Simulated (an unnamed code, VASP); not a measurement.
# Two plane-wave programs on Si7C

```
C Si
1.0
     0.00000   -2.59900   -2.59900
     2.59900    5.19800   -2.59900
     5.19800   -2.59900    2.59900
C Si
1 7
Direct
  0.75000 0.50000 0.25000
  0.50000 0.00000 0.50000
  0.25000 0.50000 0.75000
  0.00000 0.00000 0.00000
  0.81250 0.62500 0.93750
  0.56250 0.12500 0.18750
  0.31250 0.62500 0.43750
  0.06250 0.12500 0.68750
```

Alike in both runs: task relaxation of cell and atoms; functional LDA; k mesh 6 × 6 × 4; occupations gaussian, width 0.1 eV; no spin polarisation.

```csv
,VASP,unnamed code
version,VASP 6.6.1,unnamed code
potentials or method,"VASP PAW LDA potentials, release 64 (C, Si)","scalar-relativistic, plane waves, PAW"
plane-wave cutoff (eV),600,420
valence electrons in the cell,32,32
```

```csv
,VASP,unnamed code,unnamed code less VASP
"gap on the k mesh at the Fermi level, each at its own relaxed structure (eV)",none,none,-
relaxed volume (Å³/atom),16.86,16.87,+0.003
relaxed length of the cell vector where the two differ most in proportion (Å),3.605,3.610,+0.0042
```

The unnamed code warns that its potentials were made for another functional, while VASP's fit it. LDA's correlation is that of Perdew and Zunger in VASP and of Perdew and Wang (1992) in the unnamed code. A gap of «none» marks a metal or a gap that the smearing closes.

Cost of the runs:

- unnamed code: 20 s of wall time on 4 threads of an Intel Xeon Platinum 8488C (Sapphire Rapids), started by `dft run input.yaml --threads 4 --pin off --max-ram 12288MiB --backend cpu --events-out ev --progress --plain --runs-dir out`.

Each run was timed once on a host shared with other jobs, which can slow it. The unnamed code's time covers its whole relaxation, of 7 steps. The unnamed code was a development build.
